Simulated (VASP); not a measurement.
# SnO: single point with PBE

The system is SnO.

```
Sn O
1.0
     3.87505    0.00000    0.00000
     0.00000    3.87505    0.00000
     0.00000    0.00000    5.05274
Sn O
2 2
Cartesian
  1.9375 0.0000 3.8973
  0.0000 1.9375 1.1555
  0.0000 0.0000 0.0000
  1.9375 1.9375 0.0000
```

```
Program             : VASP 6.6.1
Task                : single point
Functional          : PBE
Potentials or basis : VASP PAW PBE potentials, release 64 (Sn_d, O_h)
Cutoff              : 1340 eV
k mesh              : 7 × 7 × 6
Occupations         : fermi-dirac, width 0.05 eV
Spin                : no spin polarisation
```

```
Pressure               : 0.0 GPa
Largest force          : 0.087 eV/Å
Band gap on the k mesh : 0.74 eV (least direct gap 1.91 eV)
```

Forces in eV/Å, atoms in the order of the input:
```
Sn   0.000  0.000 -0.087
Sn   0.000  0.000  0.087
O    0.000  0.000  0.000
O    0.000  0.000  0.000
```

Stress tensor (GPa, compression positive):
```
-0.10  0.00  0.00
 0.00 -0.10  0.00
 0.00  0.00  0.28
```

Levels at points of the mesh, in eV from the valence-band top:
```
           k point  band 18  band 19  band 20  band 21  band 22  band 23
(0.00, 0.00, 0.00)    -2.88    -2.88     0.00     1.91     4.09     4.93
(0.00, 0.00, 0.50)    -2.89    -2.89    -1.89     1.71     3.32     3.32
```

Run time: 5 min on 1 thread of Intel(R) Xeon(R) Platinum 8259CL CPU @ 2.50GHz (Skylake/Cascade Lake), with other jobs on the host, peak memory 0.53 GiB.

Caveat: semilocal functionals underestimate gaps, and a narrow one can read as zero; spin-orbit coupling is left out, which moves the levels of the heavy elements. A k mesh can miss the band edges.
